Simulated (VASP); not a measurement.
# Ti3BiO3 (P-6m2) in VASP: relaxation of cell and atoms with PBE

Aim: the relaxation of cell and atoms of Ti3BiO3 with PBE.

Program: VASP 6.6.1. These are calculated values, not measurements. Logs are shortened: lines on timing, memory, paths and dates and some standing lists are left out, and cuts for length are marked.

## Step 1: The cell of the first run

The structure is hexagonal, space group P-6m2 (No. 187). The conventional cell has a = 7.290 Å, b = 7.290 Å, c = 2.844 Å, α = 90.00°, β = 90.00°, γ = 120.00°. Within 2.7 Å of Ti (site symmetry mm2) lie 4 O at 2.07 Å and 2 Ti at 2.60 Å. Within 3.7 Å of Bi (site symmetry -6m2) lie 2 Bi at 2.84 Å and 6 Ti at 3.06 Å and 6 O at 3.69 Å. Within 2.7 Å of O (site symmetry mm2) lie 4 Ti at 2.07 Å and 2 O at 2.64 Å.

## Step 2: Relaxation of cell and atoms, PBE

Contents of INCAR:

```
SYSTEM = Ti3BiO3
PREC = Accurate
ENCUT = 600
EDIFF = 1E-7
ISMEAR = 0
SIGMA = 0.1
LREAL = .False.
LASPH = .True.
NELM = 60
ALGO = Normal
ISIF = 3
LWAVE = .False.
LCHARG = .False.
GGA = PE
IBRION = 2
NSW = 100
EDIFFG = -0.01
```

Contents of KPOINTS:

```
Automatic mesh
0
Gamma
  6 6 12
  0 0 0
```

Contents of POSCAR:

```
Ti3BiO3
1.0
    7.2898195116      0.0000000000      0.0000000000
   -3.6449097558      6.3131688860      0.0000000000
    0.0000000000      0.0000000000      2.8436369114
Ti Bi O
3 1 3
Direct
    0.5709627482      0.7854813741      0.5000000000
    0.2145186259      0.7854813741      0.5000000000
    0.2145186259      0.4290372518      0.5000000000
    0.0000000000      0.0000000000      0.0000000000
    0.4538531673      0.9077063346      0.0000000000
    0.0922936654      0.5461468327      0.0000000000
    0.4538531673      0.5461468327      0.0000000000
```

Potentials or basis: VASP PAW PBE potentials, release 64 (Ti_sv, Bi_d, O).

Run with:

```console
$ cat potpaw_PBE.64/Ti_sv/POTCAR potpaw_PBE.64/Bi_d/POTCAR potpaw_PBE.64/O/POTCAR > POTCAR
$ mpirun -np 1 vasp_std > vasp.out
```

OUTCAR:

```text
SYSTEM = Ti3BiO3
   PREC = Accurate
   ENCUT = 600
   EDIFF = 1E-7
   ISMEAR = 0
   LREAL = .False.
   LASPH = .True.
   NELM = 60
   ISIF = 3
   GGA = PE
   IBRION = 2
   NSW = 100
   EDIFFG = -0.01

 ion  position               nearest neighbor table
   1  0.571  0.785  0.500-   7 2.07   7 2.07   5 2.07   5 2.07   3 2.60   2 2.60   4 3.06   4 3.06

   2  0.215  0.785  0.500-   6 2.07   6 2.07   5 2.07   5 2.07   3 2.60   1 2.60   4 3.06   4 3.06

   3  0.215  0.429  0.500-   7 2.07   7 2.07   6 2.07   6 2.07   1 2.60   2 2.60   4 3.06   4 3.06

   4  0.000  0.000  0.000-   3 3.06   3 3.06   1 3.06   1 3.06   2 3.06   2 3.06
   5  0.454  0.908  0.000-   2 2.07   2 2.07   1 2.07   1 2.07
   6  0.092  0.546  0.000-   2 2.07   2 2.07   3 2.07   3 2.07
   7  0.454  0.546  0.000-   1 2.07   1 2.07   3 2.07   3 2.07

  LATTYP: Found a hexagonal cell.
 ALAT       =     7.2898195116
 C/A-ratio  =     0.3900833082

  Lattice vectors:

 A1 = (   7.2898195116,   0.0000000000,   0.0000000000)
 A2 = (  -3.6449097558,   6.3131688860,   0.0000000000)
 A3 = (   0.0000000000,   0.0000000000,   2.8436369114)

Analysis of symmetry for initial positions (statically):
=====================================================================
 Subroutine PRICEL returns:
 Original cell was already a primitive cell.

 Routine SETGRP: Setting up the symmetry group for a
 hexagonal supercell.

 Subroutine GETGRP returns: Found 12 space group operations
 (whereof 12 operations were pure point group operations)
 out of a pool of 24 trial point group operations.

The static configuration has the point symmetry D_3h.

Analysis of symmetry for dynamics (positions and initial velocities):
=====================================================================
 Subroutine PRICEL returns:
 Original cell was already a primitive cell.

 Routine SETGRP: Setting up the symmetry group for a
 hexagonal supercell.

 Subroutine GETGRP returns: Found 12 space group operations
 (whereof 12 operations were pure point group operations)
 out of a pool of 24 trial point group operations.

The dynamic configuration has the point symmetry D_3h.

 Subroutine INISYM returns: Found 12 space group operations
 (whereof 12 operations are pure point group operations),
 and found     1 'primitive' translations

----------------------------------------------------------------------------------------

                                     Primitive cell

  volume of cell :     130.8695

  direct lattice vectors                    reciprocal lattice vectors
     7.289819512  0.000000000  0.000000000     0.137177608  0.079199529  0.000000000
    -3.644909756  6.313168886  0.000000000     0.000000000  0.158399057  0.000000000
     0.000000000  0.000000000  2.843636911     0.000000000  0.000000000  0.351662336

  length of vectors
     7.289819512  7.289819512  2.843636911     0.158399057  0.158399057  0.351662336

  position of ions in fractional coordinates (direct lattice)
     0.570962748  0.785481374  0.500000000
     0.214518626  0.785481374  0.500000000
     0.214518626  0.429037252  0.500000000
     0.000000000  0.000000000  0.000000000
     0.453853167  0.907706335  0.000000000
     0.092293665  0.546146833  0.000000000
     0.453853167  0.546146833  0.000000000

  ion indices of the primitive-cell ions
   primitive index   ion index
                 1           1
                 2           2
                 3           3
                 4           4
                 5           5
                 6           6
                 7           7

----------------------------------------------------------------------------------------

 KPOINTS: Automatic mesh

Automatic generation of k-mesh.
 Grid dimensions read from file:
 generate k-points for:    6    6   12

 Generating k-lattice:

  Cartesian coordinates                     Fractional coordinates (reciprocal lattice)
     0.022862935  0.013199921  0.000000000     0.166666667  0.000000000  0.000000000
     0.000000000  0.026399843  0.000000000     0.000000000  0.166666667  0.000000000
     0.000000000  0.000000000  0.029305195     0.000000000  0.000000000  0.083333333

  Length of vectors
     0.026399843  0.026399843  0.029305195

  Shift w.r.t. Gamma in fractional coordinates (k-lattice)
     0.000000000  0.000000000  0.000000000

 Subroutine IBZKPT returns following result:
 ===========================================

 Found     49 irreducible k-points:

 Following reciprocal coordinates:
            Coordinates               Weight
  0.000000  0.000000  0.000000      1.000000
  0.166667 -0.000000  0.000000      6.000000
  0.333333 -0.000000  0.000000      6.000000
  0.500000  0.000000  0.000000      3.000000
  0.166667  0.166667  0.000000      6.000000
  0.333333  0.166667  0.000000     12.000000
[... 16 lines left out ...]
  0.166667 -0.000000  0.250000     12.000000
  0.333333 -0.000000  0.250000     12.000000
 [... further k-points ...]
   k-points           NKPTS =     49   k-points in BZ     NKDIM =     49   number of bands    NBANDS=     41
   number of dos      NEDOS =    301   number of ions     NIONS =      7
   total plane-waves  NPLWV =  86400
   dimension x,y,z NGX =    60 NGY =   60 NGZ =   24
   dimension x,y,z NGXF=   120 NGYF=  120 NGZF=   48
   ions per type =               3   1   3
   NGX,Y,Z   is equivalent  to a cutoff of  13.68, 13.68, 14.03 a.u.
   NGXF,Y,Z  is equivalent  to a cutoff of  27.37, 27.37, 28.06 a.u.
 SYSTEM =  Ti3BiO3
   PREC   = accura    normal or accurate (medium, high low for compatibility)
   ISTART =      0    job   : 0-new  1-cont  2-samecut
   ICHARG =      2    charge: 1-file 2-atom 10-const
   ISPIN  =      1    spin polarized calculation?
   LNONCOLLINEAR =      F non collinear calculations
   LSORBIT =      F    spin-orbit coupling
   LASPH  =      T    aspherical Exc in radial PAW
   ENCUT  =  600.0 eV  44.10 Ry    6.64 a.u.  14.56 14.56  5.68*2*pi/ulx,y,z
   NELM   =     60;   NELMIN=  2; NELMDL= -5     # of ELM steps
   EDIFF  = 0.1E-06   stopping-criterion for ELM
   LREAL  =      F    real-space projection
   EDIFFG = -.1E-01   stopping-criterion for IOM
   NSW    =    100    number of steps for IOM
   IBRION =      2    ionic relax: 0-MD 1-quasi-New 2-CG
   NFREE  =      1    steps in history (QN), initial steepest desc. (CG)
   ISIF   =      3    stress and relaxation
   ISYM   =      2    0-nonsym 1-usesym 2-fastsym
   POTIM  = 0.5000    time-step for ionic-motion
   TEBEG  =    0.0;   TEEND  =   0.0 temperature during run
   PSTRESS=    0.0 pullay stress
   NELECT =      69.0000    total number of electrons
   NUPDOWN=      -1.0000    fix difference up-down
   EMIN   =  10.00;   EMAX   =-10.00  energy-range for DOS
   EFERMI =   0.00;   METHOD = LEGACY
   ISMEAR =     0;   SIGMA  =   0.10  broadening in eV -4-tet -1-fermi 0-gaus
   EFERMI_NEDOS =   21; number of points for ismear=-14 and -15
   IALGO  =     38    algorithm
   IMIX   =      4    mixing-type and parameters
     AMIX     =   0.40;   BMIX     =  1.00
     AMIX_MAG =   1.60;   BMIX_MAG =  1.00
  volume/ion in A,a.u.               =      18.70       126.16
  Fermi-wavevector in a.u.,A,eV,Ry     =   1.322549  2.499255 23.798436  1.749136
  Thomas-Fermi vector in A             =   2.452222
   LORBIT       =      0    0 simple, 1 ext, 2 COOP (PROOUT), +10 PAW based schemes
   GGA     = PE    functional components
   LHFCALC =     F    Hartree Fock is set to
   AEXX    =    0.0000 exact exchange contribution
   IVDW    =     0    specifies the selected vdW correction
   LEPSILON=     F    determine dielectric tensor
   LRPA    =     F    only Hartree local field effects (RPA)
 conjugate gradient relaxation of ions
 non-spin polarized calculation
 Gauss-broadening in eV      SIGMA  =   0.10
  energy-cutoff  :      600.00
  volume of cell :      130.87
 maximum number of plane-waves:      4421
 NGX is ok and might be reduce to    60

--------------------------------------- Ionic step        1  -------------------------------------------

 number of electron      69.0000008 magnetization

 Free energy of the ion-electron system (eV)
  ---------------------------------------------------
  ext. energy  EPLUGINS =         0.00000000
  ---------------------------------------------------
  free energy    TOTEN  =       -55.39645009 eV

  energy without entropy =      -55.38127358  energy(sigma->0) =      -55.38886183

------------------------ aborting loop because EDIFF is reached ----------------------------------------

  FORCE on cell =-STRESS in cart. coord.  units (eV):
  Direction    XX          YY          ZZ          XY          YZ          ZX
  --------------------------------------------------------------------------------------
  -------------------------------------------------------------------------------------
  Total       -0.2218291     -0.2218291      0.5399306      0.0000000     -0.0000000      0.0000000
  in kB       -2.7157557     -2.7157557      6.6101332      0.0000000     -0.0000000      0.0000000
  external PRESSURE =       0.3928740 kB  Pullay stress =       0.0000000 kB
[... 272 lines left out ...]
  energy  without entropy=      -55.3869709562  energy(sigma->0) =      -55.39458302

--------------------------------------- Ionic step        8  -------------------------------------------

 number of electron      69.0000007 magnetization

 Free energy of the ion-electron system (eV)
  ---------------------------------------------------
  ext. energy  EPLUGINS =         0.00000000
  ---------------------------------------------------
  free energy    TOTEN  =       -55.40223333 eV

  energy without entropy =      -55.38700425  energy(sigma->0) =      -55.39461879

 E-fermi :   5.6742     XC(G=0):  -9.2888

 val. band max:        5.6543389049   @ k =   0.3333   0.1667   0.2500
 cond. band min:       5.7038351258   @ k =   0.5000   0.0000   0.1667
 fundamental gap:      0.0494962209
 Fermi energy:         5.6742327809

 k-point     1 :       0.0000    0.0000    0.0000
  band No.  band energies     occupation
      1     -52.2203      2.00000
      2     -52.1108      2.00000
      3     -52.1108      2.00000
      4     -28.7982      2.00000
      5     -28.7805      2.00000
      6     -28.7805      2.00000
[... 1045 lines left out ...]
     40       6.8836      0.00000
     41       7.2062      0.00000

 [... further k-points ...]

------------------------ aborting loop because EDIFF is reached ----------------------------------------

  FORCE on cell =-STRESS in cart. coord.  units (eV):
  Direction    XX          YY          ZZ          XY          YZ          ZX
  --------------------------------------------------------------------------------------
  -------------------------------------------------------------------------------------
  Total        0.0200565      0.0200565     -0.0349269      0.0000000     -0.0000000      0.0000000
  in kB        0.2475562      0.2475562     -0.4311019      0.0000000     -0.0000000      0.0000000
  external PRESSURE =       0.0213368 kB  Pullay stress =       0.0000000 kB
[... 22 lines left out ...]
  FREE ENERGIE OF THE ION-ELECTRON SYSTEM (eV)
  ---------------------------------------------------
  free  energy   TOTEN  =       -55.4022333278 eV

  energy  without entropy=      -55.3870042489  energy(sigma->0) =      -55.39461879

 reached required accuracy - stopping structural energy minimisation
```

Wall time 33 min (1 thread of Intel Xeon 6975P-C, shared host); peak memory 0.5 GiB.

What came out:

```
Free energy                           : -55.4022 eV
Relaxed volume                        : 18.54 Å³/atom
Relaxed cell                          : a = 7.251 Å, b = 7.251 Å, c = 2.851 Å, α = 90.00°, β = 90.00°, γ = 120.00°
Space group after relaxing (to 0.1 Å) : P-6m2 (No. 187)
Energy gained by relaxing             : 0.8 meV/atom
Ionic steps                           : 8
Pressure after relaxing               : 0.0 GPa
Largest force after relaxing          : 0.008 eV/Å
Band gap on the k mesh                : zero (an odd number of electrons rules out a gap without spin polarisation)
```

Forces on the atoms (eV/Å):
```
Ti   0.007  0.004  0.000
Ti  -0.007  0.004  0.000
Ti   0.000 -0.008  0.000
Bi   0.000  0.000  0.000
O    0.000  0.002  0.000
O   -0.002 -0.001  0.000
O    0.002 -0.001  0.000
```

The path:
```tsv
step	energy change (eV)	largest force (eV/Å)	pressure (GPa)	volume (Å³)
1	0.0000	0.2185	0.04	130.87
2	-0.0038	0.0606	-0.61	130.96
3	-0.0041	0.0140	-0.49	130.94
4	-0.0050	0.0851	0.20	129.93
5	-0.0052	0.0544	-0.01	130.24
6	-0.0055	0.0361	-0.01	130.09
7	-0.0057	0.0123	0.01	129.69
8	-0.0058	0.0082	0.00	129.80
```

Final structure:
```
Ti Bi O
1.0
     7.25098    0.00000    0.00000
    -3.62549    6.27953    0.00000
     0.00000    0.00000    2.85080
Ti Bi O
3 1 3
Direct
  0.57296 0.78648 0.50000
  0.21352 0.78648 0.50000
  0.21352 0.42704 0.50000
  0.00000 0.00000 0.00000
  0.45407 0.90814 0.00000
  0.09186 0.54593 0.00000
  0.45407 0.54593 0.00000
```

Caveat: spin-orbit coupling is left out, which moves the levels of the heavy elements; an odd number of electrons without spin polarisation forces a metal; a magnetic or distorted state may lie lower.

The gap in the log of VASP goes by the Fermi energy; the results here count the filled bands.